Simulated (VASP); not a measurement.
Ti:

```
CELL_PARAMETERS angstrom
2.95000 0.00000 0.00000
-1.47500 2.55477 0.00000
0.00000 0.00000 4.68000
ATOMIC_POSITIONS crystal
Ti 0.33333 0.66667 0.25000
Ti 0.66667 0.33333 0.75000
```

| Property | Result |
| --- | --- |
| Program | VASP 6.6.1 |
| Task | relaxation of volume and atoms at fixed shape |
| Functional | LDA |
| Potentials or basis | VASP PAW LDA potentials, release 64 (Ti_sv) |
| Cutoff | 500 eV |
| k mesh | 7 × 7 × 4 |
| Occupations | methfessel-paxton, width 0.02 eV |
| Spin | no spin polarisation |

At the start: pressure -9.8 GPa; volume 17.64 Å³/atom.

Question: How do energy, volume and symmetry change on relaxing?

Answer: Over 3 steps the energy falls by 49.3 meV/atom and the volume is 16.12 Å³/atom (-8.6 %); space group P6_3/mmc (No. 194, to 0.1 Å) before and after.

The path:
```
step  energy change (eV)  largest force (eV/Å)  pressure (GPa)  volume (Å³)
   1              0.0000                0.0000           -9.78        35.27
   2             -0.0363                0.0000            9.72        30.06
   3             -0.0986                0.0000           -0.03        32.25
```

Final structure:
```yaml
crystal:
  lattice:
    - [2.86318, 0.00000, 0.00000]
    - [-1.43159, 2.47958, 0.00000]
    - [0.00000, 0.00000, 4.54226]
  atoms:
    - { symbol: Ti, position: [0.33333, 0.66667, 0.25000] }
    - { symbol: Ti, position: [0.66667, 0.33333, 0.75000] }
```

Time and hardware: the LDA cell relaxation behind this (2 atoms in its input) took 41 s of wall time on one MPI rank of Intel Xeon 8481C. Command: `mpirun -np 1 vasp_std > vasp.out`. The host was shared with other jobs, which can slow a run.
